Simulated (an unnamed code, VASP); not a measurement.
Two plane-wave programs on Cu

The input INCAR:

```
  PREC = Accurate
  ENCUT = 520
  EDIFF = 1E-7
  ISMEAR = -1
  SIGMA = 0.15
  LREAL = False
  LASPH = True
  NELM = 80
  ALGO = Normal
  ISIF = 2
  LWAVE = False
  LCHARG = True
  GGA = PS
  LELF = True
  LVHAR = True
  NBANDS = 18
```

File KPOINTS:

```
Automatic mesh
0
Gamma
  16 16 9
```

Contents of POSCAR:

```
Cu
1.0
    2.5341000000     -0.0063352500     -0.0063352500
   -1.2725364750      2.1977576250     -0.0023188500
   -0.0102814250     -0.0102814250      4.1125700000
Cu
2
Direct
    0.3333333333      0.6666666667      0.2500000000
    0.6666666667      0.3333333333      0.7500000000
```

Input for the unnamed code:

```yaml
crystal:
  lattice:
    - [2.5341, -0.006335250000000001, -0.006335250000000001]
    - [-1.2725364750000001, 2.197757625, -0.0023188499999999995]
    - [-0.010281425, -0.010281425, 4.11257]
  atoms:
    - { symbol: Cu, position: [0.3333333333333333, 0.6666666666666666, 0.25] }
    - { symbol: Cu, position: [0.6666666666666666, 0.3333333333333333, 0.75] }
basis:
  ecutwfc: 510.0
kpoints:
  mp_grid:
    grid: [16, 16, 9]
hamiltonian:
  xc: pbesol
scf:
  max_iter: 95
  occupations:
    method: fermi_dirac
    width: 0.15
output:
  stress: true
```

Alike in both runs: task single point; functional PBEsol; k mesh 16 × 16 × 9; occupations fermi-dirac, width 0.15 eV; no spin polarisation.

```csv
,VASP,unnamed code
version,VASP 6.6.1,unnamed code
potentials or method,"VASP PAW PBE potentials, release 64 (Cu), cutoff 520 eV","plane waves, PAW"
valence electrons in the cell,22,38
```

The unnamed code gave:

* pressure (GPa): -1.5
* traceless stress, the component that is largest in VASP (GPa): 1.23

Question: Estimate VASP's values.

Answer: Pressure (GPa): -0.8; traceless stress, the component that is largest in VASP (GPa): 1.20.

VASP's potentials were made for PBE, not for PBEsol. VASP's potentials hold 22 valence electrons a cell and the unnamed code's 38, so a difference there can come from the potentials and not from the codes.
